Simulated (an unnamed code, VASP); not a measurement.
# ZrOs in VASP and in the unnamed code

```
Zr Os
1.0
     3.26300    0.00000    0.00000
     0.00000    3.26300    0.00000
     0.00000    0.00000    3.26300
Zr Os
1 1
Cartesian
  1.6315 1.6315 1.6315
  0.0000 0.0000 0.0000
```

Alike in both runs: task single point; functional LDA; k mesh 8 × 8 × 8; occupations fermi-dirac, width 0.0272 eV; no spin polarisation.

```csv
,VASP,unnamed code
version,VASP 6.6.1,unnamed code
potentials or method,"VASP PAW LDA potentials, release 64 (Zr_sv, Os), cutoff 600 eV","all-electron LAPW, scalar-relativistic"
```

|  | VASP | unnamed code | unnamed code less VASP |
| --- | --- | --- | --- |
| pressure (GPa) | -7.4 | -7.7 | -0.29 |

LDA's correlation is that of Perdew and Zunger in VASP and of Perdew and Wang (1992) in the unnamed code. The unnamed code ran all-electron here, and VASP with PAW potentials. The unnamed code's warnings: optics on partly filled bands.

Spin-orbit coupling is off throughout.

Run times:

|  | VASP | unnamed code |
| --- | --- | --- |
| wall time | not given | 196 s |
| run on | 1 core | 1 thread |
| processor | Intel Xeon 8259CL | Arm Neoverse V2 |
| launch command | `mpirun -np 1 vasp_std > vasp.out` | `dft run input.yaml --threads 1 --pin off --max-ram 3072MiB --backend cpu --events-out ev --progress --plain --runs-dir out` |

Each time is that of a single run on a shared host, so it is rough. A time includes anything else that the run computed. The unnamed code was a development build.
